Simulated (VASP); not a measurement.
Write the native input for VASP 6.6.1 that does the following.

```yaml
Task: single point
Functional: HSE06
Potentials_or_basis: VASP PAW PBE potentials, release 64 (Mg, O)
Cutoff: 520 eV
k_mesh: 6 × 6 × 4
Occupations: gaussian, width 0.01 eV
Spin: no spin polarisation
Dipole_correction: no
Grid_for_exact_exchange_PRECFOCK: Normal
Further_INCAR_settings: ALGO = Normal; EDIFF = 1e-07; NBANDS = 16
Share_of_exact_exchange: 0.25
Screening_parameter: 0.2079 1/Å
```

The system is MgO.

```xyz
4
Lattice="3.3211 0.0000 0.0000 -1.6605 2.8762 0.0000 0.0000 0.0000 5.0847" Properties=species:S:1:pos:R:3 pbc="T T T"
Mg    0.0000    1.9174   -0.0484
Mg    1.6605    0.9587    2.4940
O     0.0000    1.9174    1.9551
O     1.6605    0.9587    4.4975
```

This cell differs from its parent crystal: strain +1.0%.

One way to write it, as run:

POSCAR

```
MgO
1.0
    3.3210994004      0.0000000000      0.0000000000
   -1.6605497002      2.8761564492      0.0000000000
    0.0000000000      0.0000000000      5.0847099375
Mg O
2 2
Direct
    0.3333333333      0.6666666667     -0.0095101543
    0.6666666667      0.3333333333      0.4904898457
    0.3333333333      0.6666666667      0.3845101543
    0.6666666667      0.3333333333      0.8845101543
```

INCAR.step1

```
ALGO = Normal
EDIFF = 1E-5
ENCUT = 520
GGA = PE
ISIF = 2
ISMEAR = 0
LASPH = True
LCHARG = False
LREAL = False
LWAVE = True
NBANDS = 16
NELM = 60
PREC = Accurate
SIGMA = 0.01
```

INCAR.step2

```
ALGO = Normal
EDIFF = 1E-7
ENCUT = 520
GGA = PE
HFSCREEN = 0.2079
ISIF = 2
ISMEAR = 0
ISTART = 1
LASPH = True
LCHARG = False
LHFCALC = True
LREAL = False
LWAVE = False
NBANDS = 16
NELM = 60
PREC = Accurate
PRECFOCK = Normal
SIGMA = 0.01
```

KPOINTS

```
k-points
0
Gamma
  6 6 4
```

Potentials or basis: VASP PAW PBE potentials, release 64 (Mg, O).

Command:

```sh
$ cat potpaw_PBE.64/Mg/POTCAR potpaw_PBE.64/O/POTCAR > POTCAR
$ cp INCAR.step1 INCAR
$ mpirun -np 1 vasp_std > vasp.out
$ cp INCAR.step2 INCAR
$ mpirun -np 1 vasp_std > vasp.out
```

It gave:

```json
{
  "Pressure": "-3.7 GPa",
  "Largest force": "0.005 eV/Å",
  "Band gap on the k mesh": "4.95 eV"
}
```

Caveat: the cell differs from its parent crystal (strain +1.0%); the cell stands under tension; the structure was generated, so it needn't be the stable form of MgO; the PAW data sets were made with another functional, which shifts forces and pressure a little.

Run time: 26 min on 1 thread of Intel(R) Xeon(R) 6975P-C (Granite Rapids), with other jobs on the host, peak memory 0.29 GiB.
